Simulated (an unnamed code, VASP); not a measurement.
**LiNbO3: VASP beside the unnamed code**

```
CELL_PARAMETERS angstrom
-2.51646 4.35863 0.00000
-5.03292 0.00000 0.00000
-2.51646 1.45288 4.40771
ATOMIC_POSITIONS crystal
Li 0.75000 0.75000 0.75000
Li 0.25000 0.25000 0.25000
Nb 0.00000 0.00000 0.00000
Nb 0.50000 0.50000 0.50000
O 0.25000 0.87565 0.25000
O 0.62435 0.25000 0.25000
O 0.87565 0.62435 0.25000
O 0.37565 0.75000 0.75000
O 0.75000 0.12435 0.75000
O 0.12435 0.37565 0.75000
```

Alike in both runs: task single point; functional PBE; k mesh 6 × 6 × 6; occupations gaussian, width 0.05 eV; no spin polarisation.

|  | VASP | unnamed code |
| --- | --- | --- |
| version | VASP 6.6.1 | unnamed code |
| potentials or method | VASP PAW PBE potentials, release 64 (Li_sv, Nb_sv, O) | scalar-relativistic, plane waves, PAW |
| plane-wave cutoff (eV) | 750 | 420 |
| valence electrons in the cell | 68 | 68 |

VASP gave:

* gap on the k mesh at the Fermi level (eV): 2.87
* pressure (GPa): 27.1
* traceless stress, the component that is largest in VASP (GPa): -0.45
* rms of the force components (eV/Å): 0.304

Question: Which values does the unnamed code return?

Answer: gap on the k mesh at the Fermi level (eV): 2.88; pressure (GPa): 27.7; traceless stress, the component that is largest in VASP (GPa): -0.39; rms of the force components (eV/Å): 0.319.

Atom by atom the forces differ by 0.015 eV/Å (rms over components). The functional is the same, so the differences come from potentials, cutoffs and numerics.

How long it took:

|  | VASP | unnamed code |
| --- | --- | --- |
| wall time | not given | 29 s |
| run on | 1 core | 2 threads |
| processor | virtual AMD Turin | Intel Xeon 6975P-C (Granite Rapids) |
| launch command | `mpirun -np 1 vasp_std > vasp.out` | `dft run input.yaml --threads 2 --pin off --max-ram 4096MiB --backend cpu --events-out ev --progress --plain --runs-dir out` |

Each time is that of a single run on a host shared with other jobs, which can slow it. A run may also have computed things that aren't shown. The unnamed code was a development build.
